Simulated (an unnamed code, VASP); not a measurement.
# Two plane-wave programs on ZnGeP2

```
Zn Ge P
1.0
    -2.73000    2.73000    5.38000
     2.73000   -2.73000    5.38000
     2.73000    2.73000   -5.38000
Zn Ge P
2 2 4
Cartesian
  0.0000 0.0000 0.0000
  0.0000 2.7300 2.6900
  0.0000 0.0000 5.3800
  2.7300 0.0000 2.6900
  1.4414 1.3650 1.3450
  1.3650 4.0186 -1.3450
  1.2886 1.3650 6.7250
  1.3650 -1.2886 4.0350
```

Alike in both runs: task relaxation of cell and atoms; functional LDA; k mesh 6 × 6 × 6; occupations fermi-dirac, width 0.02 eV; no spin polarisation.

|  | VASP | unnamed code |
| --- | --- | --- |
| version | VASP 6.6.1 | unnamed code |
| potentials or method | VASP PAW LDA potentials, release 64 (Zn, Ge_d, P) | PAW plane waves |
| plane-wave cutoff (eV) | 500 | 420 |
| valence electrons in the cell | 72 | 72 |

The unnamed code gave:

```
gap on the k mesh at the Fermi level, each at its own relaxed structure (eV)  : 1.06
relaxed volume (Å³/atom)                                                      : 19.18
relaxed length of the cell vector where the two differ most in proportion (Å) : 6.532
```

Which values does VASP return?

gap on the k mesh at the Fermi level, each at its own relaxed structure (eV): 1.08; relaxed volume (Å³/atom): 19.21; relaxed length of the cell vector where the two differ most in proportion (Å): 6.534.

The unnamed code warns that its potentials were made for another functional, while VASP's fit it. LDA's correlation is that of Perdew and Zunger in VASP and of Perdew and Wang (1992) in the unnamed code.

Time and hardware:

- unnamed code: 16 s of wall time on 2 threads of an AMD EPYC 9R45 (Zen 5), started by `dft run input.yaml --threads 2 --pin off --max-ram 5632MiB --backend cpu --events-out ev --progress --plain --runs-dir out`.

Each time is that of a single run on a shared host, so it is rough. The unnamed code's time covers its whole relaxation, of 5 steps. The unnamed code was a development build.
